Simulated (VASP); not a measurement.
# W (Im-3m) in VASP: a series of runs

Runs on W. Level: PBE. Tasks: single point.

Program: VASP 6.6.1. These are calculated values, not measurements. Logs are shortened: lines on timing, memory, paths and dates and some standing lists are left out, and cuts for length are marked.

## (1) The cell of the first run

The structure is cubic, space group Im-3m (No. 229). The conventional cell has a = 3.206 Å, b = 3.206 Å, c = 3.206 Å, α = 90.00°, β = 90.00°, γ = 90.00°. Within 3.7 Å of W (site symmetry m-3m) lie 14 W at 2.78 to 3.21 Å.

## (2) Single point, PBE

INCAR reads:

```
ALGO = Normal
EDIFF = 1E-7
ENCUT = 520
GGA = PE
ISIF = 2
ISMEAR = -1
LASPH = T
LCHARG = F
LREAL = F
LWAVE = F
NBANDS = 13
NELM = 100
PREC = Accurate
SIGMA = 0.06122561905347299
```

KPOINTS reads:

```
k-points
0
Gamma
  48 48 48
```

POSCAR reads:

```
W
1.0
   -1.6027866491      1.6027866491      1.6027866491
    1.6027866491     -1.6027866491      1.6027866491
    1.6027866491      1.6027866491     -1.6027866491
W
1
Direct
    0.0000000000      0.0000000000      0.0000000000
```

Potentials or basis: VASP PAW PBE potentials, release 64 (W_sv).

Command:

```
> cat potpaw_PBE.64/W_sv/POTCAR > POTCAR
> mpirun -np 1 vasp_std > vasp.out
```

OUTCAR:

```text
EDIFF = 1E-7
   ENCUT = 520
   GGA = PE
   ISIF = 2
   ISMEAR = -1
   LASPH = T
   LREAL = F
   NELM = 100
   PREC = Accurate

 ion  position               nearest neighbor table
   1  0.000  0.000  0.000-

  LATTYP: Found a body centered cubic cell.
 ALAT       =     3.2055732982

  Lattice vectors:

 A1 = (  -1.6027866491,   1.6027866491,   1.6027866491)
 A2 = (   1.6027866491,  -1.6027866491,   1.6027866491)
 A3 = (   1.6027866491,   1.6027866491,  -1.6027866491)

Analysis of symmetry for initial positions (statically):
=====================================================================
 Subroutine PRICEL returns:
 Original cell was already a primitive cell.

 Routine SETGRP: Setting up the symmetry group for a
 body centered cubic supercell.

 Subroutine GETGRP returns: Found 48 space group operations
 (whereof 48 operations were pure point group operations)
 out of a pool of 48 trial point group operations.

The static configuration has the point symmetry O_h .

Analysis of symmetry for dynamics (positions and initial velocities):
=====================================================================
 Subroutine PRICEL returns:
 Original cell was already a primitive cell.

 Routine SETGRP: Setting up the symmetry group for a
 body centered cubic supercell.

 Subroutine GETGRP returns: Found 48 space group operations
 (whereof 48 operations were pure point group operations)
 out of a pool of 48 trial point group operations.

The dynamic configuration has the point symmetry O_h .

 Subroutine INISYM returns: Found 48 space group operations
 (whereof 48 operations are pure point group operations),
 and found     1 'primitive' translations

----------------------------------------------------------------------------------------

                                     Primitive cell

  volume of cell :      16.4698

  direct lattice vectors                    reciprocal lattice vectors
    -1.602786649  1.602786649  1.602786649     0.000000000  0.311956679  0.311956679
     1.602786649 -1.602786649  1.602786649     0.311956679  0.000000000  0.311956679
     1.602786649  1.602786649 -1.602786649     0.311956679  0.311956679  0.000000000

  length of vectors
     2.776107910  2.776107910  2.776107910     0.441173366  0.441173366  0.441173366

  position of ions in fractional coordinates (direct lattice)
     0.000000000  0.000000000  0.000000000

  ion indices of the primitive-cell ions
   primitive index   ion index
                 1           1

----------------------------------------------------------------------------------------

 KPOINTS: k-points

Automatic generation of k-mesh.
 Grid dimensions read from file:
 generate k-points for:   48   48   48

 Generating k-lattice:

  Cartesian coordinates                     Fractional coordinates (reciprocal lattice)
     0.000000000  0.006499097  0.006499097     0.020833333  0.000000000  0.000000000
     0.006499097  0.000000000  0.006499097     0.000000000  0.020833333  0.000000000
     0.006499097  0.006499097  0.000000000     0.000000000  0.000000000  0.020833333

  Length of vectors
     0.009191112  0.009191112  0.009191112

  Shift w.r.t. Gamma in fractional coordinates (k-lattice)
     0.000000000  0.000000000  0.000000000

 Subroutine IBZKPT returns following result:
 ===========================================

 Found   2769 irreducible k-points:

 Following reciprocal coordinates:
            Coordinates               Weight
  0.000000  0.000000  0.000000      1.000000
  0.020833  0.000000  0.000000     12.000000
  0.041667  0.000000  0.000000     12.000000
  0.062500  0.000000  0.000000     12.000000
  0.083333  0.000000  0.000000     12.000000
  0.104167  0.000000  0.000000     12.000000
[... 16 lines left out ...]
  0.458333  0.000000  0.000000     12.000000
  0.479167  0.000000  0.000000     12.000000
 [... further k-points ...]
   k-points           NKPTS =   2769   k-points in BZ     NKDIM =   2769   number of bands    NBANDS=     13
   number of dos      NEDOS =    301   number of ions     NIONS =      1
   total plane-waves  NPLWV =  13824
   dimension x,y,z NGX =    24 NGY =   24 NGZ =   24
   dimension x,y,z NGXF=    48 NGYF=   48 NGZF=   48
   ions per type =               1
   NGX,Y,Z   is equivalent  to a cutoff of  14.37, 14.37, 14.37 a.u.
   NGXF,Y,Z  is equivalent  to a cutoff of  28.74, 28.74, 28.74 a.u.
 SYSTEM =  unknown system
   PREC   = accura    normal or accurate (medium, high low for compatibility)
   ISTART =      0    job   : 0-new  1-cont  2-samecut
   ICHARG =      2    charge: 1-file 2-atom 10-const
   ISPIN  =      1    spin polarized calculation?
   LNONCOLLINEAR =      F non collinear calculations
   LSORBIT =      F    spin-orbit coupling
   LASPH  =      T    aspherical Exc in radial PAW
   ENCUT  =  520.0 eV  38.22 Ry    6.18 a.u.   5.16  5.16  5.16*2*pi/ulx,y,z
   NELM   =    100;   NELMIN=  2; NELMDL= -5     # of ELM steps
   EDIFF  = 0.1E-06   stopping-criterion for ELM
   LREAL  =      F    real-space projection
   EDIFFG = 0.1E-05   stopping-criterion for IOM
   NSW    =      0    number of steps for IOM
   IBRION =     -1    ionic relax: 0-MD 1-quasi-New 2-CG
   NFREE  =      0    steps in history (QN), initial steepest desc. (CG)
   ISIF   =      2    stress and relaxation
   ISYM   =      2    0-nonsym 1-usesym 2-fastsym
   POTIM  = 0.5000    time-step for ionic-motion
   TEBEG  =    0.0;   TEEND  =   0.0 temperature during run
   PSTRESS=    0.0 pullay stress
   NELECT =      14.0000    total number of electrons
   NUPDOWN=      -1.0000    fix difference up-down
   EMIN   =  10.00;   EMAX   =-10.00  energy-range for DOS
   EFERMI =   0.00;   METHOD = LEGACY
   ISMEAR =    -1;   SIGMA  =   0.06  broadening in eV -4-tet -1-fermi 0-gaus
   EFERMI_NEDOS =   21; number of points for ismear=-14 and -15
   IALGO  =     38    algorithm
   IMIX   =      4    mixing-type and parameters
     AMIX     =   0.40;   BMIX     =  1.00
     AMIX_MAG =   1.60;   BMIX_MAG =  1.00
  volume/ion in A,a.u.               =      16.47       111.14
  Fermi-wavevector in a.u.,A,eV,Ry     =   1.550798  2.930583 32.721648  2.404973
  Thomas-Fermi vector in A             =   2.655409
   LORBIT       =      0    0 simple, 1 ext, 2 COOP (PROOUT), +10 PAW based schemes
   GGA     = PE    functional components
   LHFCALC =     F    Hartree Fock is set to
   AEXX    =    0.0000 exact exchange contribution
   IVDW    =     0    specifies the selected vdW correction
   LEPSILON=     F    determine dielectric tensor
   LRPA    =     F    only Hartree local field effects (RPA)
 non-spin polarized calculation
  energy-cutoff  :      520.00
  volume of cell :       16.47
 maximum number of plane-waves:       466
 NGX is ok and might be reduce to    24

 number of electron      14.0000001 magnetization

 Free energy of the ion-electron system (eV)
  ---------------------------------------------------
  ext. energy  EPLUGINS =         0.00000000
  ---------------------------------------------------
  free energy    TOTEN  =       -12.95251942 eV

  energy without entropy =      -12.94697177  energy(sigma->0) =      -12.94974560

 E-fermi :  10.9082     XC(G=0): -13.4257

 val. band max:       10.9072091375   @ k =  -0.1250   0.1875   0.0625
 cond. band min:      10.9083953503   @ k =  -0.1458   0.1875   0.0833
 fundamental gap:      0.0011862128
 Fermi energy:        10.9081779997

 k-point     1 :       0.0000    0.0000    0.0000
  band No.  band energies     occupation
      1     -63.3404      2.00000
      2     -26.9550      2.00000
      3     -26.9550      2.00000
      4     -26.9550      2.00000
      5       1.4739      2.00000
      6       9.7296      2.00000
      7       9.7296      2.00000
      8       9.7296      2.00000
      9      13.0674      0.00000
     10      13.0674      0.00000
     11      25.3264      0.00000
     12      25.3264      0.00000
     13      25.3264      0.00000

 k-point     2 :       0.0208    0.0000    0.0000
  band No.  band energies     occupation
      1     -63.3399      2.00000
      2     -26.9603      2.00000
      3     -26.9567      2.00000
      4     -26.9550      2.00000
      5       1.4941      2.00000
      6       9.7172      2.00000
      7       9.7272      2.00000
      8       9.7489      2.00000
      9      13.0467      0.00000
     10      13.0675      0.00000
     11      25.3440      0.00000
     12      25.3609      0.00000
     13      25.3762      0.00000

 k-point     3 :       0.0417    0.0000    0.0000
  band No.  band energies     occupation
      1     -63.3385      2.00000
      2     -26.9758      2.00000
      3     -26.9616      2.00000
      4     -26.9551      2.00000
      5       1.5547      2.00000
      6       9.6805      2.00000
      7       9.7195      2.00000
      8       9.8068      2.00000
      9      12.9872      0.00000
     10      13.0679      0.00000
     11      25.3955      0.00000
     12      25.4641      0.00000
     13      25.5224      0.00000

 k-point     4 :       0.0625    0.0000    0.0000
  band No.  band energies     occupation
      1     -63.3361      2.00000
      2     -27.0014      2.00000
      3     -26.9696      2.00000
      4     -26.9552      2.00000
      5       1.6546      2.00000
      6       9.6209      2.00000
      7       9.7047      2.00000
      8       9.9030      2.00000
      9      12.8967      0.00000
     10      13.0690      0.00000
     11      25.4777      0.00000
     12      25.6345      0.00000
     13      25.7555      0.00000

 k-point     5 :       0.0833    0.0000    0.0000
  band No.  band energies     occupation
      1     -63.3329      2.00000
      2     -27.0365      2.00000
      3     -26.9807      2.00000
      4     -26.9553      2.00000
      5       1.7924      2.00000
      6       9.5401      2.00000
      7       9.6804      2.00000
      8      10.0371      2.00000
      9      12.7865      0.00000
     10      13.0715      0.00000
     11      25.5841      0.00000
     12      25.8700      0.00000
     13      26.0599      0.00000
[... 257 lines left out ...]
 k-point    22 :       0.4375    0.0000    0.0000
  band No.  band energies     occupation
      1     -63.2317      2.00000
      2     -28.0485      2.00000
      3     -27.3132      2.00000
      4     -26.9600      2.00000
      5       4.8741      2.00000
      6       7.5768      2.00000
      7      10.9214      0.89236
      8      13.0173      0.00000
      9      13.8006      0.00000
     10      16.2156      0.00000
     11      21.9184      0.00000
     12      22.5552      0.00000
     13      27.9194      0.00000

 k-point    23 :       0.4583    0.0000    0.0000
  band No.  band energies     occupation
      1     -63.2293      2.00000
      2     -28.0708      2.00000
      3     -27.3207      2.00000
      4     -26.9601      2.00000
      5       4.8712      2.00000
      6       7.5393      2.00000
      7      11.1927      0.01901
      8      12.9893      0.00000
      9      13.8392      0.00000
     10      16.4818      0.00000
     11      21.6193      0.00000
     12      22.4059      0.00000
     13      27.5331      0.00000

 k-point    24 :       0.4792    0.0000    0.0000
  band No.  band energies     occupation
      1     -63.2279      2.00000
      2     -28.0842      2.00000
      3     -27.3253      2.00000
      4     -26.9601      2.00000
      5       4.8678      2.00000
      6       7.5166      2.00000
      7      11.3822      0.00087
      8      12.9552      0.00000
      9      13.8634      0.00000
     10      16.6519      0.00000
     11      21.4328      0.00000
     12      22.3147      0.00000
     13      27.2907      0.00000

 [... further k-points ...]

------------------------ aborting loop because EDIFF is reached ----------------------------------------

  FORCE on cell =-STRESS in cart. coord.  units (eV):
  Direction    XX          YY          ZZ          XY          YZ          ZX
  --------------------------------------------------------------------------------------
  -------------------------------------------------------------------------------------
  Total       -0.5693912     -0.5693912     -0.5693912      0.0000000      0.0000000     -0.0000000
  in kB      -55.3903616    -55.3903616    -55.3903616      0.0000000      0.0000000     -0.0000000
  external PRESSURE =     -55.3903616 kB  Pullay stress =       0.0000000 kB

 VOLUME and BASIS-vectors are now :
 -----------------------------------------------------------------------------
  energy-cutoff  :      520.00
  volume of cell :       16.47
      direct lattice vectors                 reciprocal lattice vectors
    -1.602786649  1.602786649  1.602786649     0.000000000  0.311956679  0.311956679
     1.602786649 -1.602786649  1.602786649     0.311956679  0.000000000  0.311956679
     1.602786649  1.602786649 -1.602786649     0.311956679  0.311956679  0.000000000

 POSITION                                       TOTAL-FORCE (eV/Angst)
 -----------------------------------------------------------------------------------
      0.00000      0.00000      0.00000         0.000000      0.000000      0.000000
 -----------------------------------------------------------------------------------
    total drift:                               -0.000000      0.000000      0.000000

  FREE ENERGIE OF THE ION-ELECTRON SYSTEM (eV)
  ---------------------------------------------------
  free  energy   TOTEN  =       -12.9525194244 eV

  energy  without entropy=      -12.9469717686  energy(sigma->0) =      -12.94974560
```

It took 16 min on 1 thread of Oxide Virtual Turin-like, shared host; peak memory 0.6 GiB.

What came out:

* Free energy: -12.9525 eV
* Pressure: -5.5 GPa
* Band gap on the k mesh: zero (bands 7 and 8 overlap by 6.06 eV)

Caveat: the cell stands under tension; spin-orbit coupling is left out, which moves the levels of the heavy elements.

## (3) Single point, PBE

This run uses another cell than the first one, of 16.79 Å³/atom.

INCAR reads:

```
SYSTEM = W
PREC = Accurate
ENCUT = 520
EDIFF = 1E-6
ISMEAR = -1
SIGMA = 0.06122561905347299
LREAL = .FALSE.
LASPH = .TRUE.
NELM = 60
ALGO = Normal
ISIF = 2
LWAVE = .FALSE.
LCHARG = .FALSE.
GGA = PE
NBANDS = 13
```

KPOINTS reads:

```
regular mesh
0
G
  48 48 48
  0 0 0
```

POSCAR reads:

```
W
1.0
   -1.6131946463      1.6131946463      1.6131946463
    1.6131946463     -1.6131946463      1.6131946463
    1.6131946463      1.6131946463     -1.6131946463
W
1
Direct
    0.0000000000      0.0000000000      0.0000000000
```

Potentials or basis: VASP PAW PBE potentials, release 64 (W_sv).

Command:

```
> cat potpaw_PBE.64/W_sv/POTCAR > POTCAR
> mpirun -np 1 vasp_std > vasp.out
```

It took 14 min on 1 thread of Oxide Virtual Turin-like, shared host; peak memory 0.6 GiB.

The run converged. Its results:

* Free energy: -12.9362 eV
* Pressure: -10.8 GPa
* Band gap on the k mesh: zero (bands 7 and 8 overlap by 5.90 eV)

Levels at points of the mesh, in eV from the Fermi level:
```csv
k point,band 4,band 5,band 6,band 7,band 8,band 9,band 10,band 11
"(0.00, 0.00, 0.00)",-37.91,-9.32,-1.15,-1.15,-1.15,2.12,2.12,14.38
"(0.50, 0.00, 0.00)",-37.92,-5.92,-3.31,0.49,1.98,2.89,5.64,10.17
"(0.50, 0.50, 0.50)",-38.66,-5.39,-5.39,4.75,4.75,4.75,7.79,7.79
```

Caveat: the cell stands under tension; spin-orbit coupling is left out, which moves the levels of the heavy elements.
